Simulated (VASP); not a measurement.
Runs of VASP 6.6.1 on GaN. The structure is that of space group Cm (No. 8), or close to it. The cells are those of the table. 

```tsv
cell	gap on the mesh (eV)	pressure (GPa)	largest force (eV/Å)
a = 3.187, b = 3.187, c = 16.152 Å, angles 77.2, 77.2, 60.0°, 12 atoms	1.35	(a)	1.18
a = 3.187, b = 3.187, c = 15.619 Å, angles 88.5, 88.5, 60.0°, 12 atoms	1.56	4.8	0.79
a = 3.187, b = 3.187, c = 15.674 Å, angles 85.6, 85.6, 60.0°, 12 atoms	0.96	5.0	(b)
a = 3.187, b = 3.187, c = 15.781 Å, angles 82.7, 82.7, 60.0°, 12 atoms	(c)	5.0	0.90
```

Alike in all rows: task single point; level PBE; potentials or basis VASP PAW PBE potentials, release 64 (Ga_d, N); no spin polarisation; k mesh 10 × 10 × 2; cutoff (eV) 520; smearing gaussian 0.05 eV.

**Question.** Estimate the missing entries.

**Answer.** (a) 3.7; (b) 1.10; (c) 0.94.

Caveats: forces of over 1 eV/Å act on the atoms, so gaps and moduli don't describe the material at rest (some runs).

A k mesh can miss the band edges, and the runs leave out spin-orbit coupling on Ga.

Time and hardware: 4 timed runs behind this (PBE single point; inputs of 12 atoms) took 8 to 29 min of wall time each, on one MPI rank of various AMD EPYC and Intel Xeon processors. Launch command: `mpirun -np 1 vasp_std > vasp.out`. The hosts were shared with other jobs, which can slow a run.
